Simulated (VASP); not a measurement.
# NiO (Fm-3m) in VASP: single point with r2SCAN0

Aim: the single point of NiO with r2SCAN0.

Program: VASP 6.6.1. These are calculated values, not measurements. Logs are shortened: lines on timing, memory, paths and dates and some standing lists are left out, and cuts for length are marked.

### Step 1. The cell of the first run

The structure is cubic, space group Fm-3m (No. 225). The conventional cell has a = 4.115 Å, b = 4.115 Å, c = 4.115 Å, α = 90.00°, β = 90.00°, γ = 90.00°. Ni (site symmetry m-3m) has 6 O at 2.06 Å within 2.7 Å. Within 2.7 Å of O (site symmetry m-3m) lie 6 Ni at 2.06 Å.

### Step 2. Single point, r2SCAN0, collinear spin, ferromagnetic start

POSCAR reads:

```
NiO
1.0
    0.0000000000      2.0577103256      2.0577103256
    2.0577103256      0.0000000000      2.0577103256
    2.0577103256      2.0577103256      0.0000000000
Ni O
1 1
Direct
    0.0000000000      0.0000000000      0.0000000000
    0.5000000000      0.5000000000      0.5000000000
```

INCAR.step1 reads:

```
SYSTEM = NiO
PREC = Accurate
ENCUT = 520
EDIFF = 1E-5
ISMEAR = -1
SIGMA = 0.05
LREAL = .False.
LASPH = .True.
NELM = 150
ALGO = Normal
ISIF = 2
LWAVE = .True.
LCHARG = .False.
ISPIN = 2
MAGMOM = 1 0
LORBIT = 11
LMAXMIX = 4
NBANDS = 19
GGA = PE
```

INCAR.step2 reads:

```
SYSTEM = NiO
PREC = Accurate
ENCUT = 520
EDIFF = 1E-6
ISMEAR = -1
SIGMA = 0.05
LREAL = .False.
LASPH = .True.
NELM = 150
ALGO = Normal
ISIF = 2
LWAVE = .False.
LCHARG = .False.
ISPIN = 2
MAGMOM = 1 0
LORBIT = 11
LMAXMIX = 4
METAGGA = R2SCAN
LHFCALC = .True.
AEXX = 0.25
LMIXTAU = .True.
PRECFOCK = Normal
NBANDS = 19
ISTART = 1
```

KPOINTS reads:

```
Automatic mesh
0
Gamma
  6 6 6
  0 0 0
```

Potentials or basis: VASP PAW PBE potentials, release 64 (Ni, O).

Run with:

```console
> cat potpaw_PBE.64/Ni/POTCAR potpaw_PBE.64/O/POTCAR > POTCAR
> cp INCAR.step1 INCAR
> mpirun -np 1 vasp_std > vasp.out
> cp INCAR.step2 INCAR
> mpirun -np 1 vasp_std > vasp.out
```

OUTCAR:

```text
SYSTEM = NiO
   PREC = Accurate
   ENCUT = 520
   EDIFF = 1E-6
   ISMEAR = -1
   LREAL = .False.
   LASPH = .True.
   NELM = 150
   ISIF = 2
   ISPIN = 2
   LORBIT = 11
   METAGGA = R2SCAN
   LHFCALC = .True.
   AEXX = 0.25
   PRECFOCK = Normal
   ISTART = 1

 ion  position               nearest neighbor table
   1  0.000  0.000  0.000-   2 2.06   2 2.06   2 2.06   2 2.06   2 2.06   2 2.06
   2  0.500  0.500  0.500-   1 2.06   1 2.06   1 2.06   1 2.06   1 2.06   1 2.06

  LATTYP: Found a face centered cubic cell.
 ALAT       =     4.1154206512

  Lattice vectors:

 A1 = (   0.0000000000,   2.0577103256,   2.0577103256)
 A2 = (   2.0577103256,   0.0000000000,   2.0577103256)
 A3 = (   2.0577103256,   2.0577103256,   0.0000000000)

Analysis of symmetry for initial positions (statically):
=====================================================================
 Subroutine PRICEL returns:
 Original cell was already a primitive cell.

 Routine SETGRP: Setting up the symmetry group for a
 face centered cubic supercell.

 Subroutine GETGRP returns: Found 48 space group operations
 (whereof 48 operations were pure point group operations)
 out of a pool of 48 trial point group operations.

The static configuration has the point symmetry O_h .

Analysis of symmetry for dynamics (positions and initial velocities):
=====================================================================
 Subroutine PRICEL returns:
 Original cell was already a primitive cell.

 Routine SETGRP: Setting up the symmetry group for a
 face centered cubic supercell.

 Subroutine GETGRP returns: Found 48 space group operations
 (whereof 48 operations were pure point group operations)
 out of a pool of 48 trial point group operations.

The dynamic configuration has the point symmetry O_h .

Analysis of structural, dynamic, and magnetic symmetry:
=====================================================================
 Subroutine PRICEL returns:
 Original cell was already a primitive cell.

 Routine SETGRP: Setting up the symmetry group for a
 face centered cubic supercell.

 Subroutine GETGRP returns: Found 48 space group operations
 (whereof 48 operations were pure point group operations)
 out of a pool of 48 trial point group operations.

The overall configuration has the point symmetry O_h .

 Subroutine INISYM returns: Found 48 space group operations
 (whereof 48 operations are pure point group operations),
 and found     1 'primitive' translations

[... 117 lines left out ...]
   AEXX    =    0.2500 exact exchange contribution
   HFSCREEN=    0.0000 screening length (either q_TF or 0.3 A-1)
   HFSCREENC=   0.0000 screening length for correlation (either q_TF or 0.3 A-1)
   ENCUTFOCK=  -1.0 apply spherical cutoff to Coloumb kernel
   IVDW    =     0    specifies the selected vdW correction
   LEPSILON=     F    determine dielectric tensor
   LRPA    =     F    only Hartree local field effects (RPA)
 spin polarized calculation
  energy-cutoff  :      520.00
  volume of cell :       17.43
 maximum number of plane-waves:       483
 NGX is ok and might be reduce to    24

 number of electron      15.9999987 magnetization       1.9996974

 Free energy of the ion-electron system (eV)
  ---------------------------------------------------
  ext. energy  EPLUGINS =         0.00000000
  ---------------------------------------------------
  free energy    TOTEN  =       -24.20281289 eV

  energy without entropy =      -24.20281289  energy(sigma->0) =      -24.20281289

 E-fermi :   7.5541     XC(G=0): -10.6033

 val. band max:        6.3665226014   @ k =   0.5000   0.0000   0.0000
 cond. band min:      11.1343558869   @ k =   0.0000   0.0000   0.0000
 fundamental gap:      4.7678332855
 Fermi energy:         7.5541488984

 spin component 1

 k-point     1 :       0.0000    0.0000    0.0000
  band No.  band energies     occupation
      1     -15.9406      1.00000
      2       0.9312      1.00000
      3       0.9314      1.00000
      4       2.0409      1.00000
      5       2.0410      1.00000
      6       2.0410      1.00000
[... 328 lines left out ...]
      5       1.8041      1.00000
      6       3.0180      1.00000
[... 11 lines left out ...]
     18      43.9951      0.00000
     19      47.2375      0.00000
 Fermi energy:         7.5541488984

 spin component 2

 k-point     1 :       0.0000    0.0000    0.0000
  band No.  band energies     occupation
      1     -15.4092      1.00000
      2       3.1488      1.00000
      3       3.1490      1.00000
      4       3.1491      1.00000
      5       4.6731      1.00000
      6       4.6731      1.00000
[... 329 lines left out ...]
      6       4.2337      1.00000
[... 11 lines left out ...]
     18      44.7458      0.00000
     19      47.8939      0.00000

------------------------ aborting loop because EDIFF is reached ----------------------------------------

  FORCE on cell =-STRESS in cart. coord.  units (eV):
  Direction    XX          YY          ZZ          XY          YZ          ZX
  --------------------------------------------------------------------------------------
  -------------------------------------------------------------------------------------
  Total        1.1545337      1.1545337      1.1545337     -0.0000000      0.0000000     -0.0000000
  in kB      106.1535463    106.1535463    106.1535463     -0.0000000      0.0000000     -0.0000000
  external PRESSURE =     106.1535463 kB  Pullay stress =       0.0000000 kB

 VOLUME and BASIS-vectors are now :
 -----------------------------------------------------------------------------
  energy-cutoff  :      520.00
  volume of cell :       17.43
      direct lattice vectors                 reciprocal lattice vectors
     0.000000000  2.057710326  2.057710326    -0.242988527  0.242988527  0.242988527
     2.057710326  0.000000000  2.057710326     0.242988527 -0.242988527  0.242988527
     2.057710326  2.057710326  0.000000000     0.242988527  0.242988527 -0.242988527

 POSITION                                       TOTAL-FORCE (eV/Angst)
 -----------------------------------------------------------------------------------
      0.00000      0.00000      0.00000         0.000000      0.000000      0.000000
      2.05771      2.05771      2.05771        -0.000000     -0.000000     -0.000000
 -----------------------------------------------------------------------------------
    total drift:                               -0.000008     -0.000006     -0.000003

  FREE ENERGIE OF THE ION-ELECTRON SYSTEM (eV)
  ---------------------------------------------------
  free  energy   TOTEN  =       -24.2028128915 eV

  energy  without entropy=      -24.2028128915  energy(sigma->0) =      -24.20281289

 total charge

# of ion       s       p       d       tot
------------------------------------------
    1        0.345   0.467   8.159   8.971
    2        1.554   3.571   0.000   5.125
--------------------------------------------------
tot          1.899   4.038   8.159  14.096

 magnetization (x)

# of ion       s       p       d       tot
------------------------------------------
    1        0.007   0.007   1.754   1.768
    2        0.028   0.184   0.000   0.212
--------------------------------------------------
tot          0.035   0.191   1.754   1.980
```

OUTCAR.step1:

```text
SYSTEM = NiO
   PREC = Accurate
   ENCUT = 520
   EDIFF = 1E-5
   ISMEAR = -1
   LREAL = .False.
   LASPH = .True.
   NELM = 150
   ISIF = 2
   ISPIN = 2
   LORBIT = 11
   GGA = PE
[... 940 lines left out ...]

 total charge

# of ion       s       p       d       tot
------------------------------------------
    1        0.344   0.428   8.346   9.117
    2        1.567   3.404   0.000   4.972
--------------------------------------------------
tot          1.911   3.832   8.346  14.089

 magnetization (x)

# of ion       s       p       d       tot
------------------------------------------
    1        0.009   0.009   0.713   0.732
    2        0.018   0.071   0.000   0.089
--------------------------------------------------
tot          0.027   0.081   0.713   0.820
```

OSZICAR.step1:

```text
N       E                     dE             d eps       ncg     rms          rms(c)
DAV:   1     0.821850209512E+02    0.82185E+02   -0.69297E+03  1320   0.105E+03
DAV:   2    -0.844538639257E+01   -0.90630E+02   -0.80396E+02  1265   0.237E+02
[... 11 lines left out ...]
DAV:  14    -0.113722329385E+02   -0.11167E-03   -0.40738E-03  1416   0.101E+00    0.319E-01
DAV:  15    -0.113712678273E+02    0.96511E-03   -0.61519E-04  1386   0.425E-01    0.141E-01
DAV:  16    -0.113711119163E+02    0.15591E-03   -0.22162E-04  1499   0.250E-01    0.113E-02
DAV:  17    -0.113711406867E+02   -0.28770E-04   -0.29719E-05  1277   0.640E-02    0.569E-02
DAV:  18    -0.113711194392E+02    0.21248E-04   -0.13570E-05   664   0.647E-02    0.147E-02
DAV:  19    -0.113711216355E+02   -0.21963E-05   -0.13540E-06   608   0.140E-02
   1 F= -.11371122E+02 E0= -.11359847E+02  d E =-.225485E-01  mag=     0.8322
```

It took 64 min on 1 thread of Oxide Virtual Turin-like, shared host; peak memory 0.14 GiB.

Results:

```
Free energy                                           : -24.2028 eV
Pressure                                              : 10.6 GPa
Band gap on the k mesh                                : 4.77 eV (least direct gap 5.88 eV)
Net moment                                            : 2.00 μB per cell
Site moments                                          : Ni +1.77; O +0.21 μB
Valence electrons inside the program's atomic spheres : Ni 8.97; O 5.12
```

Caveat: the k points lie up to 0.44 Å⁻¹ apart; the PAW data sets were made with another functional, which shifts forces and pressure a little; a cell with one magnetic atom can't hold antiferromagnetic order, which such compounds often take. A k mesh can miss the band edges.
